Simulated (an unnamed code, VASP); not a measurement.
# Two plane-wave programs on Si3Mo

Contents of INCAR:

```
  ALGO = Normal
  EDIFF = 1E-7
  EDIFFG = -0.04
  ENCUT = 600
  GGA = PE
  IBRION = 2
  ISIF = 3
  ISMEAR = 0
  LASPH = True
  LCHARG = False
  LREAL = False
  LWAVE = False
  NELM = 100
  NSW = 90
  PREC = Accurate
  SIGMA = 0.1
```

The input KPOINTS:

```
k-points
0
Gamma
  4 4 4
```

POSCAR

```
Si3Mo
1.0
    4.6354027614      0.0000000000      0.0000000000
    2.0547544222      4.2105884574      0.0000000000
    0.5044158787      0.1532734002      5.8412349345
Si Mo
6 2
Direct
    0.4365319386      0.7391217457      0.1259715889
    0.2403323523      0.9375956087      0.6299867507
    0.2479837506      0.2908066082      0.2888953500
    0.7900216239      0.7577908277      0.7860742209
    0.8636350751      0.8350806815      0.3414889121
    0.3362014742      0.3563129642      0.8441326897
    0.6880734471      0.4081253308      0.4843453577
    0.8972203382      0.1751662331      0.9991051300
```

Input for the unnamed code:

```yaml
crystal:
  lattice:
    - [4.6354027614, 0.0, 0.0]
    - [2.0547544222, 4.2105884574, 0.0]
    - [0.5044158787, 0.1532734002, 5.8412349345]
  atoms:
    - { symbol: Si, position: [0.4365319386, 0.7391217457, 0.1259715889] }
    - { symbol: Si, position: [0.2403323523, 0.9375956087, 0.6299867507] }
    - { symbol: Si, position: [0.2479837506, 0.2908066082, 0.28889535] }
    - { symbol: Si, position: [0.7900216239, 0.7577908277, 0.7860742209] }
    - { symbol: Si, position: [0.8636350751, 0.8350806815, 0.3414889121] }
    - { symbol: Si, position: [0.3362014742, 0.3563129642, 0.8441326897] }
    - { symbol: Mo, position: [0.6880734471, 0.4081253308, 0.4843453577] }
    - { symbol: Mo, position: [0.8972203382, 0.1751662331, 0.99910513] }
basis:
  ecutwfc: 420
kpoints:
  mp_grid: { grid: [4, 4, 4] }
hamiltonian:
  xc: pbe
scf:
  occupations: { method: gaussian, width: 0.1 }
  lower_state_search: "off"
output:
  forces: true
  stress: true
  eigenvalues: true
relax:
  adjacent_minimum: "off"
  f_tol: 0.04
  max_steps: 70
  cell: { stress_tol: 0.4 }
```

Change from the starting cell: the structure that the rattled cell fell into.

Alike in both runs: task relaxation of cell and atoms; functional PBE; k mesh 4 × 4 × 4; occupations gaussian, width 0.1 eV; no spin polarisation.

```csv
,VASP,unnamed code
version,VASP 6.6.1,unnamed code
potentials or method,"VASP PAW PBE potentials, release 64 (Si, Mo_sv)","scalar-relativistic, plane waves, PAW"
plane-wave cutoff (eV),600,420
valence electrons in the cell,52,52
```

VASP gave:

```
gap on the k mesh at the Fermi level, each at its own relaxed structure (eV)  : none
relaxed volume (Å³/atom)                                                      : 14.47
relaxed length of the cell vector where the two differ most in proportion (Å) : 5.932
```

Which values does the unnamed code return?

gap on the k mesh at the Fermi level, each at its own relaxed structure (eV): none; relaxed volume (Å³/atom): 14.51; relaxed length of the cell vector where the two differ most in proportion (Å): 5.938.

A gap of «none» marks a metal or a gap that the smearing closes.

The k mesh is coarse, so the values compare programs but aren't converged.

Time and hardware:

|  | unnamed code | VASP |
| --- | --- | --- |
| wall time | 85 s | not given |
| run on | 1 thread | 1 core |
| processor | Intel Xeon at 2.7 GHz | AMD EPYC 7R13 (Zen 3) |
| launch command | `dft run input.yaml --threads 1 --pin off --max-ram 2560MiB --backend cpu --events-out ev --progress --plain --runs-dir out` | `mpirun -np 1 vasp_std > vasp.out` |

Each run was timed once on a shared host, so it is rough. The unnamed code's time covers its whole relaxation, of 7 steps. The unnamed code was a development build. These times show the scale of the cost.
